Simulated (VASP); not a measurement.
Write the native input for VASP 6.6.1 that does the following.

```yaml
Task: relaxation of cell and atoms
Functional: PBE
Dispersion: D3(BJ)
Potentials_or_basis: VASP PAW PBE potentials, release 64 (Rb_sv, Hg, H, F)
Cutoff: 600 eV
k_mesh: 6 × 6 × 2
Occupations: gaussian, width 0.1 eV
Spin: no spin polarisation
Dipole_correction: no
Further_INCAR_settings: ALGO = Normal; EDIFF = 1e-07; IBRION = 2; EDIFFG = -0.04; NSW = 90; ISIF = 3
```

The structure of Rb2HgHF2 lies in POSCAR:

```
Rb2HgHF2
1.0
    2.9246764300      0.0000000000      0.0000000000
    0.0000000000      2.9246764300      0.0000000000
    0.0000000000      0.0000000000     12.6460272700
Rb Hg H F
2 1 1 2
Direct
    0.0000000000      0.0000000000      0.1212190900
    0.0000000000      0.0000000000      0.8787809100
    0.0000000000      0.0000000000      0.5000000000
    0.5000000000      0.5000000000      0.0000000000
    0.0000000000      0.0000000000      0.6510414000
    0.0000000000      0.0000000000      0.3489586000
```

One way to write it, as run:

INCAR

```
ALGO = Normal ; EDIFF = 1E-7
EDIFFG = -0.04 ; ENCUT = 600
GGA = PE ; IBRION = 2
ISIF = 3 ; ISMEAR = 0
IVDW = 12 ; LASPH = T
LCHARG = F ; LREAL = F
LWAVE = F ; NELM = 100
NSW = 90 ; PREC = Accurate
SIGMA = 0.1
```

KPOINTS

```
k-points
0
Gamma
  6 6 2
```

Potentials or basis: VASP PAW PBE potentials, release 64 (Rb_sv, Hg, H, F).

The run is started by

```bash
$ cat potpaw_PBE.64/Rb_sv/POTCAR potpaw_PBE.64/Hg/POTCAR potpaw_PBE.64/H/POTCAR potpaw_PBE.64/F/POTCAR > POTCAR
$ mpirun -np 1 vasp_std > vasp.out
```

Results of the run:

```
Relaxed volume                        : 26.04 Å³/atom
Relaxed cell                          : a = 3.504 Å, b = 3.504 Å, c = 12.727 Å, α = 90.00°, β = 90.00°, γ = 90.00°
Space group after relaxing (to 0.1 Å) : P4/mmm (No. 123)
Energy gained by relaxing             : 621.2 meV/atom
Ionic steps                           : 12
Pressure after relaxing               : 0.0 GPa
Largest force after relaxing          : 0.036 eV/Å
Band gap on the k mesh                : zero (an odd number of electrons rules out a gap without spin polarisation)
Dispersion energy per atom            : -0.130 eV
```

Caveat: the volume moved by over 15 % at a fixed basis, so the end points are rough; spin-orbit coupling is left out, which moves the levels of the heavy elements; an odd number of electrons without spin polarisation forces a metal; a magnetic or distorted state may lie lower.

Wall time 9.5 min on 1 thread of Intel(R) Xeon(R) Platinum 8488C (Sapphire Rapids), on a shared host, peak memory 0.31 GiB.
